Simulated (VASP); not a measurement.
# Te2MoPtS2 (an interface model) in VASP: single point with PBEsol+D4

Aim: the single point of Te2MoPtS2 (an interface model) with PBEsol+D4.

Everything below comes from runs of VASP 6.6.1. Logs are shortened: lines on timing, memory, paths and dates and some standing lists are left out, and cuts for length are marked.

## 1. The cell of the first run

The cell holds layers of an interface, 6 atoms: a = 3.517 Å, b = 3.517 Å, c = 24.280 Å, α = 90.00°, β = 90.00°, γ = 120.00°.

## 2. Single point, PBEsol+D4

INCAR reads:

```
SYSTEM = Te2MoPtS2
PREC = Accurate
ENCUT = 400
EDIFF = 1E-6
ISMEAR = 0
SIGMA = 0.04
LREAL = .False.
LASPH = .True.
NELM = 120
ALGO = Normal
ISIF = 2
LWAVE = .False.
LCHARG = .False.
LDIPOL = .True.
IDIPOL = 3
DIPOL = 0.5 0.5 0.512
GGA = PS
IVDW = 13
NBANDS = 33
GGA_COMPAT = .False.
NELMDL = -8
```

KPOINTS reads:

```
regular mesh
0
Gamma
  12 12 1
  0 0 0
```

POSCAR reads:

```
Te2MoPtS2
1.0
    3.5173295505      0.0000000000      0.0000000000
   -1.7586647752      3.0460967442      0.0000000000
    0.0000000000      0.0000000000     24.2800000000
Te Mo S Pt
2 1 2 1
Direct
    0.6666666667      0.3333333333      0.3158285226
    0.6666666667      0.3333333333      0.4632636623
    0.3333333333      0.6666666667      0.3894362746
    0.3333333333      0.6666666667      0.5838507155
    0.0000000000      0.0000000000      0.6849281345
    0.6666666667      0.3333333333      0.6343566113
```

Potentials or basis: VASP PAW PBE potentials, release 64 (Te, Mo_sv, S, Pt).

Command:

```
$ cat potpaw_PBE.64/Te/POTCAR potpaw_PBE.64/Mo_sv/POTCAR potpaw_PBE.64/S/POTCAR potpaw_PBE.64/Pt/POTCAR > POTCAR
$ mpirun -np 1 vasp_std > vasp.out
```

OUTCAR:

```text
SYSTEM = Te2MoPtS2
   PREC = Accurate
   ENCUT = 400
   EDIFF = 1E-6
   ISMEAR = 0
   LREAL = .False.
   LASPH = .True.
   NELM = 120
   ISIF = 2
   GGA = PS
   IVDW = 13
   NELMDL = -8

 ion  position               nearest neighbor table
   1  0.667  0.333  0.316-   3 2.71   3 2.71   3 2.71   2 3.58
   2  0.667  0.333  0.463-   3 2.71   3 2.71   3 2.71   1 3.58
   3  0.333  0.667  0.389-   1 2.71   1 2.71   1 2.71   2 2.71   2 2.71   2 2.71
   4  0.333  0.667  0.584-   6 2.37   6 2.37   6 2.37
   5  0.000  0.000  0.685-   6 2.37   6 2.37   6 2.37
   6  0.667  0.333  0.634-   4 2.37   4 2.37   4 2.37   5 2.37   5 2.37   5 2.37

  LATTYP: Found a hexagonal cell.
 ALAT       =     3.5173295505
 C/A-ratio  =     6.9029642095

  Lattice vectors:

 A1 = (   3.5173295505,   0.0000000000,   0.0000000000)
 A2 = (  -1.7586647752,   3.0460967442,   0.0000000000)
 A3 = (   0.0000000000,   0.0000000000,  24.2800000000)

Analysis of symmetry for initial positions (statically):
=====================================================================
 Subroutine PRICEL returns:
 Original cell was already a primitive cell.

 Routine SETGRP: Setting up the symmetry group for a
 hexagonal supercell.

 Subroutine GETGRP returns: Found  6 space group operations
 (whereof  6 operations were pure point group operations)
 out of a pool of 24 trial point group operations.

The static configuration has the point symmetry C_3v.

Analysis of symmetry for dynamics (positions and initial velocities):
=====================================================================
 Subroutine PRICEL returns:
 Original cell was already a primitive cell.

 Routine SETGRP: Setting up the symmetry group for a
 hexagonal supercell.

 Subroutine GETGRP returns: Found  6 space group operations
 (whereof  6 operations were pure point group operations)
 out of a pool of 24 trial point group operations.

The dynamic configuration has the point symmetry C_3v.

 Subroutine INISYM returns: Found  6 space group operations
 (whereof  6 operations are pure point group operations),
 and found     1 'primitive' translations

----------------------------------------------------------------------------------------

                                     Primitive cell

  volume of cell :     260.1390

  direct lattice vectors                    reciprocal lattice vectors
     3.517329550  0.000000000  0.000000000     0.284306598  0.164144491  0.000000000
    -1.758664775  3.046096744  0.000000000     0.000000000  0.328288982  0.000000000
     0.000000000  0.000000000 24.280000000     0.000000000  0.000000000  0.041186161

  length of vectors
     3.517329550  3.517329550 24.280000000     0.328288982  0.328288982  0.041186161

  position of ions in fractional coordinates (direct lattice)
     0.666666667  0.333333333  0.315828523
     0.666666667  0.333333333  0.463263662
     0.333333333  0.666666667  0.389436275
     0.333333333  0.666666667  0.583850715
     0.000000000  0.000000000  0.684928134
     0.666666667  0.333333333  0.634356611

  ion indices of the primitive-cell ions
   primitive index   ion index
                 1           1
                 2           2
                 3           3
                 4           4
                 5           5
                 6           6

----------------------------------------------------------------------------------------

 KPOINTS: regular mesh

Automatic generation of k-mesh.
 Grid dimensions read from file:
 generate k-points for:   12   12    1

 Generating k-lattice:

  Cartesian coordinates                     Fractional coordinates (reciprocal lattice)
     0.023692217  0.013678708  0.000000000     0.083333333  0.000000000  0.000000000
     0.000000000  0.027357415  0.000000000     0.000000000  0.083333333  0.000000000
     0.000000000  0.000000000  0.041186161     0.000000000  0.000000000  1.000000000

  Length of vectors
     0.027357415  0.027357415  0.041186161

  Shift w.r.t. Gamma in fractional coordinates (k-lattice)
     0.000000000  0.000000000  0.000000000

 Subroutine IBZKPT returns following result:
 ===========================================

 Found     19 irreducible k-points:

 Following reciprocal coordinates:
            Coordinates               Weight
  0.000000  0.000000  0.000000      1.000000
  0.083333  0.000000  0.000000      6.000000
  0.166667  0.000000  0.000000      6.000000
  0.250000 -0.000000  0.000000      6.000000
  0.333333 -0.000000  0.000000      6.000000
  0.416667 -0.000000  0.000000      6.000000
[... 11 lines left out ...]
  0.333333  0.250000  0.000000     12.000000
  0.333333  0.333333  0.000000      2.000000
   k-points           NKPTS =     19   k-points in BZ     NKDIM =     19   number of bands    NBANDS=     33
   number of dos      NEDOS =    301   number of ions     NIONS =      6
   total plane-waves  NPLWV =  92160
   dimension x,y,z NGX =    24 NGY =   24 NGZ =  160
   dimension x,y,z NGXF=    48 NGYF=   48 NGZF=  320
   ions per type =               2   1   2   1
   NGX,Y,Z   is equivalent  to a cutoff of  11.34, 11.34, 10.96 a.u.
   NGXF,Y,Z  is equivalent  to a cutoff of  22.69, 22.69, 21.91 a.u.
 SYSTEM =  Te2MoPtS2
   PREC   = accura    normal or accurate (medium, high low for compatibility)
   ISTART =      0    job   : 0-new  1-cont  2-samecut
   ICHARG =      2    charge: 1-file 2-atom 10-const
   ISPIN  =      1    spin polarized calculation?
   LNONCOLLINEAR =      F non collinear calculations
   LSORBIT =      F    spin-orbit coupling
   LASPH  =      T    aspherical Exc in radial PAW
   ENCUT  =  400.0 eV  29.40 Ry    5.42 a.u.   5.74  5.74 39.59*2*pi/ulx,y,z
   NELM   =    120;   NELMIN=  2; NELMDL= -8     # of ELM steps
   EDIFF  = 0.1E-05   stopping-criterion for ELM
   LREAL  =      F    real-space projection
   EDIFFG = 0.1E-04   stopping-criterion for IOM
   NSW    =      0    number of steps for IOM
   IBRION =     -1    ionic relax: 0-MD 1-quasi-New 2-CG
   NFREE  =      0    steps in history (QN), initial steepest desc. (CG)
   ISIF   =      2    stress and relaxation
   ISYM   =      2    0-nonsym 1-usesym 2-fastsym
   POTIM  = 0.5000    time-step for ionic-motion
   TEBEG  =    0.0;   TEEND  =   0.0 temperature during run
   PSTRESS=    0.0 pullay stress
   NELECT =      48.0000    total number of electrons
   NUPDOWN=      -1.0000    fix difference up-down
   EMIN   =  10.00;   EMAX   =-10.00  energy-range for DOS
   EFERMI =   0.00;   METHOD = LEGACY
   ISMEAR =     0;   SIGMA  =   0.04  broadening in eV -4-tet -1-fermi 0-gaus
   EFERMI_NEDOS =   21; number of points for ismear=-14 and -15
   IALGO  =     38    algorithm
   IMIX   =      4    mixing-type and parameters
     AMIX     =   0.40;   BMIX     =  1.00
     AMIX_MAG =   1.60;   BMIX_MAG =  1.00
  volume/ion in A,a.u.               =      43.36       292.58
  Fermi-wavevector in a.u.,A,eV,Ry     =   0.932009  1.761242 11.818575  0.868641
  Thomas-Fermi vector in A             =   2.058562
   LORBIT       =      0    0 simple, 1 ext, 2 COOP (PROOUT), +10 PAW based schemes
   GGA     = PS    functional components
   LHFCALC =     F    Hartree Fock is set to
   AEXX    =    0.0000 exact exchange contribution
   IVDW    =    13    specifies the selected vdW correction
   LEPSILON=     F    determine dielectric tensor
   LRPA    =     F    only Hartree local field effects (RPA)
 non-spin polarized calculation
 Gauss-broadening in eV      SIGMA  =   0.04
  energy-cutoff  :      400.00
  volume of cell :      260.14
 maximum number of plane-waves:      4756
 NGX is ok and might be reduce to    24
   NGX = 11   NGY = 11   NGZ = 79

 dipolmoment           0.000000      0.000000     -0.002651 electrons x Angstroem

 number of electron      47.9999994 magnetization

 dipolmoment           0.000000      0.000000      0.020039 electrons x Angstroem

 Free energy of the ion-electron system (eV)
  ---------------------------------------------------
  ext. energy  EPLUGINS =         0.00000000
  ---------------------------------------------------
  free energy    TOTEN  =       -36.58743842 eV

  energy without entropy =      -36.58743842  energy(sigma->0) =      -36.58743842

 E-fermi :   1.4557     XC(G=0):  -5.7513

 val. band max:        1.0923093538   @ k =   0.0833   0.0000   0.0000
 cond. band min:       1.8485801874   @ k =   0.2500   0.2500   0.0000
 fundamental gap:      0.7562708335
 Fermi energy:         1.4556794604

 k-point     1 :       0.0000    0.0000    0.0000
  band No.  band energies     occupation
      1     -59.4130      2.00000
      2     -33.6121      2.00000
      3     -33.4883      2.00000
      4     -33.4883      2.00000
      5     -14.2171      2.00000
      6     -11.9540      2.00000
[... 25 lines left out ...]
     32       5.7102      0.00000
     33       6.1109      0.00000

 k-point     2 :       0.0833    0.0000    0.0000
  band No.  band energies     occupation
      1     -59.4123      2.00000
      2     -33.6101      2.00000
      3     -33.4974      2.00000
      4     -33.4905      2.00000
      5     -14.1252      2.00000
      6     -11.9531      2.00000
[... 25 lines left out ...]
     32       5.9390      0.00000
     33       6.4919      0.00000
[... 574 lines left out ...]
     32       6.9724      0.00000
     33       7.1348      0.00000

 k-point    19 :       0.3333    0.3333    0.0000
  band No.  band energies     occupation
      1     -59.4017      2.00000
      2     -33.5898      2.00000
      3     -33.5782      2.00000
      4     -33.5717      2.00000
      5     -12.2076      2.00000
      6     -12.1116      2.00000
[... 25 lines left out ...]
     32       6.4859      0.00000
     33       7.1999      0.00000

------------------------ aborting loop because EDIFF is reached ----------------------------------------

 vacuum level on the upper side and lower side of the slab       (xc-potential included)        -0.086        -0.408

  DFT-D4 for vdW energy calculation

  Edisp (eV):   -1.42386

  FORCE on cell =-STRESS in cart. coord.  units (eV):
  Direction    XX          YY          ZZ          XY          YZ          ZX
  --------------------------------------------------------------------------------------
  -------------------------------------------------------------------------------------
  Total      -1.31906    -1.31906    -0.06535    -0.00000     0.00000    -0.00000
  in kB      -8.12402    -8.12402    -0.40247    -0.00000     0.00000    -0.00000
  external pressure =       -5.55 kB  Pullay stress =        0.00 kB

 VOLUME and BASIS-vectors are now :
 -----------------------------------------------------------------------------
  energy-cutoff  :      400.00
  volume of cell :      260.14
      direct lattice vectors                 reciprocal lattice vectors
     3.517329550  0.000000000  0.000000000     0.284306598  0.164144491  0.000000000
    -1.758664775  3.046096744  0.000000000     0.000000000  0.328288982  0.000000000
     0.000000000  0.000000000 24.280000000     0.000000000  0.000000000  0.041186161

 POSITION                                       TOTAL-FORCE (eV/Angst)
 -----------------------------------------------------------------------------------
      1.75866      1.01537      7.66832         0.000000      0.000000     -0.031714
      1.75866      1.01537     11.24804         0.000000     -0.000000      0.026103
     -0.00000      2.03073      9.45551        -0.000000      0.000000      0.000159
     -0.00000      2.03073     14.17590         0.000000     -0.000000      0.028994
      0.00000      0.00000     16.63006         0.000000      0.000000     -0.024482
      1.75866      1.01537     15.40218         0.000000     -0.000000      0.000939
 -----------------------------------------------------------------------------------
    total drift:                                0.000000     -0.000000      0.000199

  FREE ENERGIE OF THE ION-ELECTRON SYSTEM (eV)
  ---------------------------------------------------
  free  energy   TOTEN  =       -38.0113014711 eV

  energy  without entropy=      -38.0113014711  energy(sigma->0) =      -38.01130147

 vacuum level on the upper side and lower side of the slab         6.223         5.893
```

It took 5.8 min on 1 thread of Intel Xeon 8481C, shared host; peak memory 0.37 GiB.

What came out:

| Quantity | Value |
| --- | --- |
| Free energy | -38.0113 eV |
| Largest force | 0.032 eV/Å |
| Band gap on the k mesh | 0.76 eV (least direct gap 1.00 eV) |
| Dispersion energy per atom | -0.237 eV |

Forces in eV/Å, atoms in the order of the input:
```
Te   0.000  0.000 -0.032
Te   0.000  0.000  0.026
Mo   0.000  0.000  0.000
S    0.000  0.000  0.029
S    0.000  0.000 -0.024
Pt   0.000  0.000  0.001
```

Levels at points of the mesh, in eV from the valence-band top:
| k point | band 20 | band 21 | band 22 | band 23 | band 24 | band 25 | band 26 | band 27 | band 28 | band 29 |
| --- | --- | --- | --- | --- | --- | --- | --- | --- | --- | --- |
| (0.00, 0.00, 0.00) | -1.30 | -0.98 | -0.85 | -0.85 | -0.04 | 2.28 | 2.28 | 3.22 | 3.22 | 3.54 |
| (0.50, 0.00, 0.00) | -2.58 | -2.30 | -1.55 | -0.73 | -0.26 | 1.49 | 1.82 | 1.92 | 2.04 | 3.51 |

Caveat: the PAW data sets were made with another functional, which shifts forces and pressure a little; spin-orbit coupling is left out, which moves the levels of the heavy elements.
